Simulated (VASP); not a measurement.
Input of a VASP 6.6.1 run:

The input INCAR:

```
SYSTEM = Cu2O
PREC = Accurate ; ENCUT = 600
EDIFF = 1E-8 ; ISMEAR = 0
SIGMA = 0.01 ; LREAL = .False.
LASPH = .True. ; NELM = 120
ALGO = Normal ; ISIF = 3
LWAVE = .False. ; LCHARG = .False.
IBRION = 6 ; NFREE = 2
POTIM = 0.015 ; NSW = 1
GGA_COMPAT = .False.
```

Contents of KPOINTS:

```
Automatic mesh
0
Gamma
  6 6 6
  0 0 0
```

Contents of POSCAR:

```
Cu2O
1.0
    4.1666164950      0.0000000000      0.0000000000
    0.0000000000      4.1666164950      0.0000000000
    0.0000000000      0.0000000000      4.1666164950
Cu O
4 2
Direct
    0.2500000000      0.2500000000      0.2500000000
    0.2500000000      0.7500000000      0.7500000000
    0.7500000000      0.7500000000      0.2500000000
    0.7500000000      0.2500000000      0.7500000000
    0.0000000000      0.0000000000      0.0000000000
    0.5000000000      0.5000000000      0.5000000000
```

Potentials or basis: VASP PAW LDA potentials, release 64 (Cu, O).

Run with:

```console
$ cat potpaw_LDA.64/Cu/POTCAR potpaw_LDA.64/O/POTCAR > POTCAR
$ mpirun -np 1 vasp_std > vasp.out
```

Task: What does it give for the elastic constants C11, C12, C44?

Result: 160, 145, 1 GPa.

Task: Estimate the Voigt bulk modulus.

Result: 150 GPa.

Task: What does it give for the highest phonon frequency at Γ, LO-TO splitting left out?

Result: 699 cm⁻¹.

Phonon frequencies in cm⁻¹ (negative: imaginary):
| q point | frequencies |
| --- | --- |
| (0.000, 0.000, 0.000) | 0 0 0 62 62 62 83 83 149 149 149 386 571 571 571 699 699 699 |

Caveat: the cell is under stress, which shifts elastic constants.

Run time: the LDA elastic-constant run behind this (6 atoms in its input) needed 36 min of wall time on one MPI rank of Intel Xeon Platinum 8259CL (Skylake/Cascade Lake). The host was shared with other jobs, which can slow a run.
